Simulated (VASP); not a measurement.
Input of a VASP 6.6.1 run:

The input INCAR:

```
SYSTEM = SbI
PREC = Accurate
ENCUT = 500
EDIFF = 1E-6
ISMEAR = -5
SIGMA = 0.1
LREAL = .False.
LASPH = .True.
NELM = 120
ALGO = Normal
ISIF = 2
LWAVE = .False.
LCHARG = .False.
GGA = PE
NBANDS = 13
GGA_COMPAT = .False.
```

KPOINTS

```
Automatic mesh
0
Gamma
  14 14 14
  0 0 0
```

The input POSCAR:

```
SbI
1.0
    3.9569871954      0.0000000000      0.0000000000
    0.0000000000      3.9569871954      0.0000000000
    0.0000000000      0.0000000000      3.9569871954
Sb I
1 1
Direct
    0.5000000000      0.5000000000      0.5000000000
    0.0000000000      0.0000000000      0.0000000000
```

Potentials or basis: VASP PAW PBE potentials, release 64 (Sb, I).

Command:

```console
$ cat potpaw_PBE.64/Sb/POTCAR potpaw_PBE.64/I/POTCAR > POTCAR
$ mpirun -np 1 vasp_std > vasp.out
```

Problem. What does it give for the pressure?

Solution. -0.1 GPa.

Problem. What does it give for the band gap on the k mesh?

Solution. Zero (bands 6 and 7 overlap by 5.04 eV).

Caveat: spin-orbit coupling is left out, which moves the levels of the heavy elements; tetrahedron occupations give inexact forces and stress in metals.

Run time: the PBE single point behind this (2 atoms in its input) took 66 s (wall time) on one MPI rank of Intel Xeon (Emerald Rapids). The host was shared with other jobs.
